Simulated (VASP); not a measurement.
# NbAg3Te3 (P4mm) in VASP: single point with PBE

Aim: the single point of NbAg3Te3 with PBE.

Program: VASP 6.6.1. These are calculated values, not measurements. Logs are shortened: lines on timing, memory, paths and dates and some standing lists are left out, and cuts for length are marked.

**1. The cell of the first run**

It takes space group P4mm (No. 99, tetragonal). The conventional cell has a = 5.304 Å, b = 5.304 Å, c = 5.964 Å, α = 90.00°, β = 90.00°, γ = 90.00°. Within 3.7 Å of Nb (site symmetry 4mm) lie 4 Te at 2.79 Å and 6 Ag at 2.91 to 3.29 Å. Within 3.8 Å of Ag (site symmetry 2mm) lie 4 Te at 2.82 to 3.15 Å and 6 Ag at 2.82 to 3.75 Å and 2 Nb at 3.29 Å. Ag (site symmetry 4mm) has 4 Ag at 2.82 Å and 2 Nb at 2.91 to 3.05 Å and 8 Te at 3.43 to 3.76 Å within 3.8 Å. Within 3.8 Å of Te (site symmetry 4mm) lie 8 Ag at 2.89 to 3.76 Å and 4 Te at 3.32 Å. Within 3.8 Å of Te (site symmetry 2mm) lie 2 Nb at 2.79 Å and 4 Ag at 2.82 to 3.43 Å and 6 Te at 3.32 to 3.75 Å.

The cell was generated, and may not be a known phase.

**2. Single point, PBE**

INCAR

```
SYSTEM = NbAg3Te3
ALGO = Normal ; EDIFF = 1E-6
ENCUT = 500 ; GGA = PE
GGA_COMPAT = .False. ; ISIF = 2
ISMEAR = 0 ; LASPH = .True.
LCHARG = .False. ; LREAL = .False.
LWAVE = .False. ; NBANDS = 41
NELM = 120 ; PREC = Accurate
SIGMA = 0.2
```

KPOINTS

```
k-points
0
Gamma
  3 3 2
  0 0 0
```

POSCAR

```
NbAg3Te3
1.0
    5.3044340838      0.0000000000      0.0000000000
    0.0000000000      5.3044340838      0.0000000000
    0.0000000000      0.0000000000      5.9638726038
Nb Ag Te
1 3 3
Direct
    0.5000000000      0.5000000000      0.0932495633
    0.5000000000      0.0000000000      0.4187813288
    0.0000000000      0.5000000000      0.4187813288
    0.5000000000      0.5000000000      0.5815292837
    0.0000000000      0.0000000000      0.6121820063
    0.5000000000      0.0000000000      0.9461297545
    0.0000000000      0.5000000000      0.9461297545
```

Potentials or basis: VASP PAW PBE potentials, release 64 (Nb_sv, Ag, Te).

Run with:

```sh
$ cat potpaw_PBE.64/Nb_sv/POTCAR potpaw_PBE.64/Ag/POTCAR potpaw_PBE.64/Te/POTCAR > POTCAR
$ mpirun -np 1 vasp_std > vasp.out
```

OUTCAR:

```text
SYSTEM = NbAg3Te3
   EDIFF = 1E-6
   ENCUT = 500
   GGA = PE
   ISIF = 2
   ISMEAR = 0
   LASPH = .True.
   LREAL = .False.
   NELM = 120
   PREC = Accurate

 ion  position               nearest neighbor table
   1  0.500  0.500  0.093-   6 2.79   7 2.79   6 2.79   7 2.79   4 2.91   4 3.05   2 3.29   2 3.29
                             3 3.29   3 3.29
   2  0.500  0.000  0.419-   6 2.82   4 2.82   4 2.82   5 2.89   5 2.89   6 3.15   1 3.29   1 3.29

   3  0.000  0.500  0.419-   7 2.82   4 2.82   4 2.82   5 2.89   5 2.89   7 3.15   1 3.29   1 3.29
[... 5 lines left out ...]
   6  0.500  0.000  0.946-   1 2.79   1 2.79   2 2.82   2 3.15   5 3.32   5 3.32   4 3.43   4 3.43

   7  0.000  0.500  0.946-   1 2.79   1 2.79   3 2.82   3 3.15   5 3.32   5 3.32   4 3.43   4 3.43

  LATTYP: Found a simple tetragonal cell.
 ALAT       =     5.3044340838
 C/A-ratio  =     1.1243183551

  Lattice vectors:

 A1 = (   5.3044340838,   0.0000000000,   0.0000000000)
 A2 = (   0.0000000000,   5.3044340838,   0.0000000000)
 A3 = (   0.0000000000,   0.0000000000,   5.9638726038)

Analysis of symmetry for initial positions (statically):
=====================================================================
 Subroutine PRICEL returns:
 Original cell was already a primitive cell.

 Routine SETGRP: Setting up the symmetry group for a
 simple tetragonal supercell.

 Subroutine GETGRP returns: Found  8 space group operations
 (whereof  8 operations were pure point group operations)
 out of a pool of 16 trial point group operations.

The static configuration has the point symmetry C_4v.

Analysis of symmetry for dynamics (positions and initial velocities):
=====================================================================
 Subroutine PRICEL returns:
 Original cell was already a primitive cell.

 Routine SETGRP: Setting up the symmetry group for a
 simple tetragonal supercell.

 Subroutine GETGRP returns: Found  8 space group operations
 (whereof  8 operations were pure point group operations)
 out of a pool of 16 trial point group operations.

The dynamic configuration has the point symmetry C_4v.

 Subroutine INISYM returns: Found  8 space group operations
 (whereof  8 operations are pure point group operations),
 and found     1 'primitive' translations

----------------------------------------------------------------------------------------

                                     Primitive cell

  volume of cell :     167.8056

  direct lattice vectors                    reciprocal lattice vectors
[... 83 lines left out ...]
   NFREE  =      0    steps in history (QN), initial steepest desc. (CG)
   ISIF   =      2    stress and relaxation
   ISYM   =      2    0-nonsym 1-usesym 2-fastsym
   POTIM  = 0.5000    time-step for ionic-motion
   TEBEG  =    0.0;   TEEND  =   0.0 temperature during run
   PSTRESS=    0.0 pullay stress
   NELECT =      64.0000    total number of electrons
   NUPDOWN=      -1.0000    fix difference up-down
   EMIN   =  10.00;   EMAX   =-10.00  energy-range for DOS
   EFERMI =   0.00;   METHOD = LEGACY
   ISMEAR =     0;   SIGMA  =   0.20  broadening in eV -4-tet -1-fermi 0-gaus
   EFERMI_NEDOS =   21; number of points for ismear=-14 and -15
   IALGO  =     38    algorithm
   IMIX   =      4    mixing-type and parameters
     AMIX     =   0.40;   BMIX     =  1.00
     AMIX_MAG =   1.60;   BMIX_MAG =  1.00
  volume/ion in A,a.u.               =      23.97       161.77
  Fermi-wavevector in a.u.,A,eV,Ry     =   1.187224  2.243528 19.177423  1.409501
  Thomas-Fermi vector in A             =   2.323380
   LORBIT       =      0    0 simple, 1 ext, 2 COOP (PROOUT), +10 PAW based schemes
   GGA     = PE    functional components
   LHFCALC =     F    Hartree Fock is set to
   AEXX    =    0.0000 exact exchange contribution
   IVDW    =     0    specifies the selected vdW correction
   LEPSILON=     F    determine dielectric tensor
   LRPA    =     F    only Hartree local field effects (RPA)
 non-spin polarized calculation
 Gauss-broadening in eV      SIGMA  =   0.20
  energy-cutoff  :      500.00
  volume of cell :      167.81
 maximum number of plane-waves:      4321
 NGX is ok and might be reduce to    40

 number of electron      63.9999998 magnetization

 Free energy of the ion-electron system (eV)
  ---------------------------------------------------
  ext. energy  EPLUGINS =         0.00000000
  ---------------------------------------------------
  free energy    TOTEN  =       -26.97595550 eV

  energy without entropy =      -26.89205548  energy(sigma->0) =      -26.93400549

 E-fermi :   7.5688     XC(G=0): -10.5265

 val. band max:        7.5379203071   @ k =   0.3333   0.3333   0.5000
 cond. band min:       7.5738947786   @ k =   0.3333   0.0000   0.0000
 fundamental gap:      0.0359744716
 Fermi energy:         7.5688112506

 k-point     1 :       0.0000    0.0000    0.0000
  band No.  band energies     occupation
      1     -47.7609      2.00000
      2     -23.8706      2.00000
      3     -23.8706      2.00000
      4     -23.7681      2.00000
      5      -5.2543      2.00000
      6      -3.4430      2.00000
[... 253 lines left out ...]
     40      11.5925      0.00000
     41      12.9869      0.00000

------------------------ aborting loop because EDIFF is reached ----------------------------------------

  FORCE on cell =-STRESS in cart. coord.  units (eV):
  Direction    XX          YY          ZZ          XY          YZ          ZX
  --------------------------------------------------------------------------------------
  -------------------------------------------------------------------------------------
  Total        0.1311208      0.1311208      0.0950711      0.0000000      0.0000000      0.0000000
  in kB        1.2519175      1.2519175      0.9077212      0.0000000      0.0000000      0.0000000
  external PRESSURE =       1.1371854 kB  Pullay stress =       0.0000000 kB

 VOLUME and BASIS-vectors are now :
 -----------------------------------------------------------------------------
  energy-cutoff  :      500.00
  volume of cell :      167.81
      direct lattice vectors                 reciprocal lattice vectors
     5.304434084  0.000000000  0.000000000     0.188521524  0.000000000  0.000000000
     0.000000000  5.304434084  0.000000000     0.000000000  0.188521524  0.000000000
     0.000000000  0.000000000  5.963872604     0.000000000  0.000000000  0.167676285

 POSITION                                       TOTAL-FORCE (eV/Angst)
 -----------------------------------------------------------------------------------
      2.65222      2.65222      0.55613         0.000000      0.000000     -0.026297
      2.65222      0.00000      2.49756         0.000000      0.000000     -0.022968
      0.00000      2.65222      2.49756         0.000000      0.000000     -0.022968
      2.65222      2.65222      3.46817         0.000000     -0.000000     -0.020804
      0.00000      0.00000      3.65098         0.000000      0.000000      0.041601
      2.65222      0.00000      5.64260        -0.000000      0.000000      0.025718
      0.00000      2.65222      5.64260         0.000000      0.000000      0.025718
 -----------------------------------------------------------------------------------
    total drift:                               -0.000000      0.000000      0.000170

  FREE ENERGIE OF THE ION-ELECTRON SYSTEM (eV)
  ---------------------------------------------------
  free  energy   TOTEN  =       -26.9759554985 eV

  energy  without entropy=      -26.8920554818  energy(sigma->0) =      -26.93400549
```

OSZICAR:

```text
N       E                     dE             d eps       ncg     rms          rms(c)
DAV:   1     0.448801471093E+03    0.44880E+03   -0.29764E+04   492   0.140E+03
DAV:   2     0.311231265875E+01   -0.44569E+03   -0.42404E+03   559   0.361E+02
DAV:   3    -0.268100697092E+02   -0.29922E+02   -0.28820E+02   728   0.828E+01
DAV:   4    -0.284130661132E+02   -0.16030E+01   -0.15877E+01   744   0.174E+01
DAV:   5    -0.284830726089E+02   -0.70006E-01   -0.69947E-01   727   0.292E+00    0.145E+01
DAV:   6    -0.272679665383E+02    0.12151E+01   -0.70531E+00   632   0.206E+01    0.988E+00
DAV:   7    -0.271577600487E+02    0.11021E+00   -0.17206E+00   662   0.747E+00    0.652E+00
DAV:   8    -0.269964905830E+02    0.16127E+00   -0.55607E-01   664   0.515E+00    0.277E+00
DAV:   9    -0.269753524512E+02    0.21138E-01   -0.80917E-02   548   0.175E+00    0.722E-01
DAV:  10    -0.269758114524E+02   -0.45900E-03   -0.96527E-03   607   0.593E-01    0.375E-01
DAV:  11    -0.269759354239E+02   -0.12397E-03   -0.12748E-03   598   0.217E-01    0.135E-01
DAV:  12    -0.269759392294E+02   -0.38055E-05   -0.28281E-04   728   0.116E-01    0.313E-02
DAV:  13    -0.269759506603E+02   -0.11431E-04   -0.33818E-05   639   0.417E-02    0.170E-02
DAV:  14    -0.269759546399E+02   -0.39796E-05   -0.59654E-06   574   0.130E-02    0.604E-03
DAV:  15    -0.269759554985E+02   -0.85852E-06   -0.10814E-06   407   0.497E-03
   1 F= -.26975955E+02 E0= -.26934005E+02  d E =-.839000E-01
```

Run time: 83 s. Hardware: 1 thread of Intel Xeon 8481C, shared host; peak memory 0.28 GiB.

What came out:

| Property | Result |
| --- | --- |
| Free energy | -26.9760 eV |
| Pressure | 0.1 GPa |
| Largest force | 0.042 eV/Å |
| Band gap on the k mesh | zero (bands 32 and 33 overlap by 0.38 eV) |

Forces on the atoms (eV/Å):
```
Nb   0.000  0.000 -0.026
Ag   0.000  0.000 -0.023
Ag   0.000  0.000 -0.023
Ag   0.000  0.000 -0.021
Te   0.000  0.000  0.042
Te   0.000  0.000  0.026
Te   0.000  0.000  0.026
```

Caveat: the k points lie up to 0.53 Å⁻¹ apart; spin-orbit coupling is left out, which moves the levels of the heavy elements.

The gap in the log of VASP goes by the Fermi energy; the results here count the filled bands.